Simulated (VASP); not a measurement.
# FeIBr in VASP: notebook

Aim: see how the results for FeIBr move with the level of theory and the settings. Levels: LDA, PBEsol. Tasks: single point.

Program: VASP 6.6.1. These are calculated values, not measurements. Logs are shortened: lines on timing, memory, paths and dates and some standing lists are left out, and cuts for length are marked.

**1. The cell of the first run**

The cell holds a slab with vacuum, 3 atoms: a = 3.524 Å, b = 3.524 Å, c = 30.505 Å, α = 90.00°, β = 90.00°, γ = 120.00°.

**2. Single point, LDA**

Input file INCAR:

```
PREC     = Accurate       # precision mode
ENCUT    = 520            # plane-wave cutoff, eV
EDIFF    = 1E-7           # SCF threshold, eV
ISMEAR   = -1             # smearing method
SIGMA    = 0.02           # smearing width, eV
LREAL    = F              # projectors in reciprocal space
LASPH    = T              # aspherical terms in the spheres
NELM     = 80             # most SCF steps
ALGO     = Normal         # electronic algorithm
ISIF     = 2              # what is computed and relaxed
LWAVE    = F              # write WAVECAR
LCHARG   = F              # write CHGCAR
LDIPOL   = T            
IDIPOL   = 3            
DIPOL    = 0.5 0.5 0.295
GGA      = CA             # functional
NBANDS   = 18             # bands
```

Input file KPOINTS:

```
Automatic mesh
0
Gamma
  12 12 1
```

Input file POSCAR:

```
FeIBr
1.0
    3.5240312419      0.0000000000      0.0000000000
   -1.7620156210      3.0519005793      0.0000000000
    0.0000000000      0.0000000000     30.5051164816
Fe Br I
1 1 1
Direct
    0.3333333333      0.6666666667      0.2903011480
    0.6666666667      0.3333333333      0.3472696822
    0.6666666667      0.3333333333      0.2475265934
```

Potentials or basis: VASP PAW LDA potentials, release 64 (Fe, Br, I).

Started as:

```
$ cat potpaw_LDA.64/Fe/POTCAR potpaw_LDA.64/Br/POTCAR potpaw_LDA.64/I/POTCAR > POTCAR
$ mpirun -np 1 vasp_std > vasp.out
```

OUTCAR:

```text
PREC = Accurate
   ENCUT = 520
   EDIFF = 1E-7
   ISMEAR = -1
   LREAL = F
   LASPH = T
   NELM = 80
   ISIF = 2
   GGA = CA

 ion  position               nearest neighbor table
   1  0.333  0.667  0.290-   3 2.42   3 2.42   3 2.42   2 2.68   2 2.68   2 2.68
   2  0.667  0.333  0.347-   1 2.68   1 2.68   1 2.68   3 3.04
   3  0.667  0.333  0.248-   1 2.42   1 2.42   1 2.42   2 3.04

  LATTYP: Found a hexagonal cell.
 ALAT       =     3.5240312419
 C/A-ratio  =     8.6563127247

  Lattice vectors:

 A1 = (   3.5240312419,   0.0000000000,   0.0000000000)
 A2 = (  -1.7620156210,   3.0519005793,   0.0000000000)
 A3 = (   0.0000000000,   0.0000000000,  30.5051164816)

Analysis of symmetry for initial positions (statically):
=====================================================================
 Subroutine PRICEL returns:
 Original cell was already a primitive cell.

 Routine SETGRP: Setting up the symmetry group for a
 hexagonal supercell.

 Subroutine GETGRP returns: Found  6 space group operations
 (whereof  6 operations were pure point group operations)
 out of a pool of 24 trial point group operations.

The static configuration has the point symmetry C_3v.

Analysis of symmetry for dynamics (positions and initial velocities):
=====================================================================
 Subroutine PRICEL returns:
 Original cell was already a primitive cell.

 Routine SETGRP: Setting up the symmetry group for a
 hexagonal supercell.

 Subroutine GETGRP returns: Found  6 space group operations
 (whereof  6 operations were pure point group operations)
 out of a pool of 24 trial point group operations.

The dynamic configuration has the point symmetry C_3v.

 Subroutine INISYM returns: Found  6 space group operations
 (whereof  6 operations are pure point group operations),
 and found     1 'primitive' translations

----------------------------------------------------------------------------------------

                                     Primitive cell

  volume of cell :     328.0823

  direct lattice vectors                    reciprocal lattice vectors
     3.524031242  0.000000000  0.000000000     0.283765929  0.163832336  0.000000000
    -1.762015621  3.051900579  0.000000000     0.000000000  0.327664671  0.000000000
     0.000000000  0.000000000 30.505116482     0.000000000  0.000000000  0.032781386

  length of vectors
     3.524031242  3.524031242 30.505116482     0.327664671  0.327664671  0.032781386

  position of ions in fractional coordinates (direct lattice)
     0.333333333  0.666666667  0.290301148
     0.666666667  0.333333333  0.347269682
     0.666666667  0.333333333  0.247526593

  ion indices of the primitive-cell ions
   primitive index   ion index
                 1           1
                 2           2
                 3           3

----------------------------------------------------------------------------------------

 KPOINTS: Automatic mesh

Automatic generation of k-mesh.
 Grid dimensions read from file:
 generate k-points for:   12   12    1

 Generating k-lattice:

  Cartesian coordinates                     Fractional coordinates (reciprocal lattice)
     0.023647161  0.013652695  0.000000000     0.083333333  0.000000000  0.000000000
     0.000000000  0.027305389  0.000000000     0.000000000  0.083333333  0.000000000
     0.000000000  0.000000000  0.032781386     0.000000000  0.000000000  1.000000000

  Length of vectors
     0.027305389  0.027305389  0.032781386

  Shift w.r.t. Gamma in fractional coordinates (k-lattice)
     0.000000000  0.000000000  0.000000000

 Subroutine IBZKPT returns following result:
 ===========================================

 Found     19 irreducible k-points:

 Following reciprocal coordinates:
            Coordinates               Weight
  0.000000  0.000000  0.000000      1.000000
  0.083333  0.000000  0.000000      6.000000
  0.166667  0.000000  0.000000      6.000000
  0.250000  0.000000  0.000000      6.000000
  0.333333  0.000000  0.000000      6.000000
  0.416667  0.000000  0.000000      6.000000
[... 11 lines left out ...]
  0.333333  0.250000  0.000000     12.000000
  0.333333  0.333333  0.000000      2.000000
   k-points           NKPTS =     19   k-points in BZ     NKDIM =     19   number of bands    NBANDS=     18
   number of dos      NEDOS =    301   number of ions     NIONS =      3
   total plane-waves  NPLWV = 188160
   dimension x,y,z NGX =    28 NGY =   28 NGZ =  240
   dimension x,y,z NGXF=    56 NGYF=   56 NGZF=  480
   ions per type =               1   1   1
   NGX,Y,Z   is equivalent  to a cutoff of  13.21, 13.21, 13.08 a.u.
   NGXF,Y,Z  is equivalent  to a cutoff of  26.42, 26.42, 26.16 a.u.
 SYSTEM =  unknown system
   PREC   = accura    normal or accurate (medium, high low for compatibility)
   ISTART =      0    job   : 0-new  1-cont  2-samecut
   ICHARG =      2    charge: 1-file 2-atom 10-const
   ISPIN  =      1    spin polarized calculation?
   LNONCOLLINEAR =      F non collinear calculations
   LSORBIT =      F    spin-orbit coupling
   LASPH  =      T    aspherical Exc in radial PAW
   ENCUT  =  520.0 eV  38.22 Ry    6.18 a.u.   6.55  6.55 56.72*2*pi/ulx,y,z
   NELM   =     80;   NELMIN=  2; NELMDL= -5     # of ELM steps
   EDIFF  = 0.1E-06   stopping-criterion for ELM
   LREAL  =      F    real-space projection
   EDIFFG = 0.1E-05   stopping-criterion for IOM
   NSW    =      0    number of steps for IOM
   IBRION =     -1    ionic relax: 0-MD 1-quasi-New 2-CG
   NFREE  =      0    steps in history (QN), initial steepest desc. (CG)
   ISIF   =      2    stress and relaxation
   ISYM   =      2    0-nonsym 1-usesym 2-fastsym
   POTIM  = 0.5000    time-step for ionic-motion
   TEBEG  =    0.0;   TEEND  =   0.0 temperature during run
   PSTRESS=    0.0 pullay stress
   NELECT =      22.0000    total number of electrons
   NUPDOWN=      -1.0000    fix difference up-down
   EMIN   =  10.00;   EMAX   =-10.00  energy-range for DOS
   EFERMI =   0.00;   METHOD = LEGACY
   ISMEAR =    -1;   SIGMA  =   0.02  broadening in eV -4-tet -1-fermi 0-gaus
   EFERMI_NEDOS =   21; number of points for ismear=-14 and -15
   IALGO  =     38    algorithm
   IMIX   =      4    mixing-type and parameters
     AMIX     =   0.40;   BMIX     =  1.00
     AMIX_MAG =   1.60;   BMIX_MAG =  1.00
  volume/ion in A,a.u.               =     109.36       738.00
  Fermi-wavevector in a.u.,A,eV,Ry     =   0.665102  1.256860  6.018679  0.442360
  Thomas-Fermi vector in A             =   1.738993
   LORBIT       =      0    0 simple, 1 ext, 2 COOP (PROOUT), +10 PAW based schemes
   GGA     = CA    functional components
   LHFCALC =     F    Hartree Fock is set to
   AEXX    =    0.0000 exact exchange contribution
   IVDW    =     0    specifies the selected vdW correction
   LEPSILON=     F    determine dielectric tensor
   LRPA    =     F    only Hartree local field effects (RPA)
 non-spin polarized calculation
  energy-cutoff  :      520.00
  volume of cell :      328.08
 maximum number of plane-waves:      8945
 NGX is ok and might be reduce to    28
   NGX = 13   NGY = 13   NGZ =113

 number of electron      22.0000002 magnetization

 dipolmoment           0.000000      0.000000      0.118923 electrons x Angstroem

 Free energy of the ion-electron system (eV)
  ---------------------------------------------------
  ext. energy  EPLUGINS =         0.00000000
  ---------------------------------------------------
  free energy    TOTEN  =       -12.57463744 eV

  energy without entropy =      -12.57449007  energy(sigma->0) =      -12.57456376

 E-fermi :  -2.4318     XC(G=0):  -2.4784

 val. band max:       -2.5086146311   @ k =   0.3333   0.3333   0.0000
 cond. band min:      -2.3474799591   @ k =   0.3333   0.3333   0.0000
 fundamental gap:      0.1611346720
 Fermi energy:        -2.4317709698

 k-point     1 :       0.0000    0.0000    0.0000
  band No.  band energies     occupation
      1     -18.7684      2.00000
      2     -17.7308      2.00000
      3      -9.1468      2.00000
      4      -6.0410      2.00000
      5      -6.0410      2.00000
      6      -5.3359      2.00000
[... 10 lines left out ...]
     17       2.2542      0.00000
     18       2.5329      0.00000

 k-point     2 :       0.0833    0.0000    0.0000
  band No.  band energies     occupation
      1     -18.7044      2.00000
      2     -17.6819      2.00000
      3      -9.0722      2.00000
      4      -6.3383      2.00000
      5      -6.0701      2.00000
      6      -5.3401      2.00000
[... 10 lines left out ...]
     17       2.3790      0.00000
     18       2.7564      0.00000

 k-point     3 :       0.1667    0.0000    0.0000
  band No.  band energies     occupation
      1     -18.5236      2.00000
      2     -17.5403      2.00000
      3      -8.8608      2.00000
      4      -7.1041      2.00000
      5      -6.1626      2.00000
      6      -5.5458      2.00000
[... 10 lines left out ...]
     17       2.7318      0.00000
     18       3.0584      0.00000

 k-point     4 :       0.2500    0.0000    0.0000
  band No.  band energies     occupation
      1     -18.2615      2.00000
      2     -17.3235      2.00000
      3      -8.5647      2.00000
      4      -8.0806      2.00000
      5      -6.3140      2.00000
      6      -6.1869      2.00000
[... 270 lines left out ...]
      4      -7.9054      2.00000
      5      -7.7657      2.00000
      6      -7.0024      2.00000
[... 10 lines left out ...]
     17       4.3392      0.00000
     18       4.8213      0.00000

 k-point    18 :       0.3333    0.2500    0.0000
  band No.  band energies     occupation
      1     -17.5929      2.00000
      2     -16.6279      2.00000
      3      -9.4182      2.00000
      4      -8.3017      2.00000
      5      -7.6556      2.00000
      6      -7.0832      2.00000
[... 10 lines left out ...]
     17       4.7641      0.00000
     18       5.3069      0.00000

 k-point    19 :       0.3333    0.3333    0.0000
  band No.  band energies     occupation
      1     -17.5556      2.00000
      2     -16.5788      2.00000
      3      -8.9751      2.00000
      4      -8.9729      2.00000
      5      -7.6091      2.00000
      6      -6.9023      2.00000
[... 10 lines left out ...]
     17       5.0204      0.00000
     18       5.1568      0.00000

------------------------ aborting loop because EDIFF is reached ----------------------------------------

 vacuum level on the upper side and lower side of the slab       (xc-potential included)         0.977        -0.991

  FORCE on cell =-STRESS in cart. coord.  units (eV):
  Direction    XX          YY          ZZ          XY          YZ          ZX
  --------------------------------------------------------------------------------------
  -------------------------------------------------------------------------------------
  Total        0.0504380      0.0504380      0.0172253     -0.0000000      0.0000000     -0.0000000
  in kB        0.2463118      0.2463118      0.0841191     -0.0000000      0.0000000     -0.0000000
  external PRESSURE =       0.1922476 kB  Pullay stress =       0.0000000 kB

 VOLUME and BASIS-vectors are now :
 -----------------------------------------------------------------------------
  energy-cutoff  :      520.00
  volume of cell :      328.08
      direct lattice vectors                 reciprocal lattice vectors
     3.524031242  0.000000000  0.000000000     0.283765929  0.163832336  0.000000000
    -1.762015621  3.051900579  0.000000000     0.000000000  0.327664671  0.000000000
     0.000000000  0.000000000 30.505116482     0.000000000  0.000000000  0.032781386

 POSITION                                       TOTAL-FORCE (eV/Angst)
 -----------------------------------------------------------------------------------
     -0.00000      2.03460      8.85567         0.000000     -0.000000      0.011342
      1.76202      1.01730     10.59350        -0.000000      0.000000      0.000310
      1.76202      1.01730      7.55083        -0.000000      0.000000     -0.011652
 -----------------------------------------------------------------------------------
    total drift:                               -0.000000     -0.000000      0.000674

  FREE ENERGIE OF THE ION-ELECTRON SYSTEM (eV)
  ---------------------------------------------------
  free  energy   TOTEN  =       -12.5746374446 eV

  energy  without entropy=      -12.5744900688  energy(sigma->0) =      -12.57456376

 vacuum level on the upper side and lower side of the slab         3.125         1.124
```

It took 4.4 min on 1 thread of Intel Xeon Platinum 8488C (Sapphire Rapids), shared host; peak memory 0.43 GiB.

Results:

* Free energy: -12.5746 eV
* Largest force: 0.012 eV/Å
* Band gap on the k mesh: 0.16 eV, direct

Forces on the atoms (eV/Å):
```
Fe   0.000  0.000  0.011
Br   0.000  0.000  0.000
I    0.000  0.000 -0.012
```

Caveat: spin-orbit coupling is left out, which moves the levels of the heavy elements. Spin polarisation is off, so any magnetic state and its effect on volume and gap are missing.

**3. Single point, PBEsol**

This run uses another cell than the first one, of 111.96 Å³/atom, 1.024 times its volume.

Input file INCAR:

```
SYSTEM = FeIBr
ALGO = Normal
DIPOL = 0.5 0.5 0.295
EDIFF = 1E-6
ENCUT = 520
GGA = PS
IDIPOL = 3
ISIF = 2
ISMEAR = -1
LASPH = .True.
LCHARG = .False.
LDIPOL = .True.
LREAL = .False.
LWAVE = .False.
NBANDS = 18
NELM = 80
PREC = Accurate
SIGMA = 0.02
```

Input file KPOINTS:

```
k-points
0
Gamma
  12 12 1
  0 0 0
```

Input file POSCAR:

```
FeIBr
1.0
    3.5656026345      0.0000000000      0.0000000000
   -1.7828013172      3.0879024613      0.0000000000
    0.0000000000      0.0000000000     30.5051164816
Fe Br I
1 1 1
Direct
    0.3333333333      0.6666666667      0.2901806370
    0.6666666667      0.3333333333      0.3478457337
    0.6666666667      0.3333333333      0.2470710527
```

Potentials or basis: VASP PAW PBE potentials, release 64 (Fe, Br, I).

Started as:

```
$ cat potpaw_PBE.64/Fe/POTCAR potpaw_PBE.64/Br/POTCAR potpaw_PBE.64/I/POTCAR > POTCAR
$ mpirun -np 1 vasp_std > vasp.out
```

Run time: 5.1 min. Hardware: 1 thread of Intel Xeon Platinum 8488C (Sapphire Rapids), shared host; peak memory 0.55 GiB.

The run converged. Its results:

```yaml
Free_energy: -11.6557 eV
Largest_force: 0.024 eV/Å
Band_gap_on_the_k_mesh: 0.20 eV, direct
```

Forces on the atoms (eV/Å):
```
Fe   0.000  0.000  0.024
Br   0.000  0.000 -0.001
I    0.000  0.000 -0.024
```

Levels at points of the mesh, in eV from the valence-band top:
```tsv
k point	band 7	band 8	band 9	band 10	band 11	band 12	band 13	band 14	band 15	band 16
(0.00, 0.00, 0.00)	-2.06	-2.06	-0.89	-0.15	-0.15	1.06	1.06	2.84	3.62	3.97
(0.50, 0.00, 0.00)	-2.55	-2.50	-1.40	-0.46	-0.39	0.46	0.73	2.86	4.35	5.70
```

Caveat: the PAW data sets were made with another functional, which shifts forces and pressure a little; spin-orbit coupling is left out, which moves the levels of the heavy elements. Spin polarisation is off, so any magnetic state and its effect on volume and gap are missing.
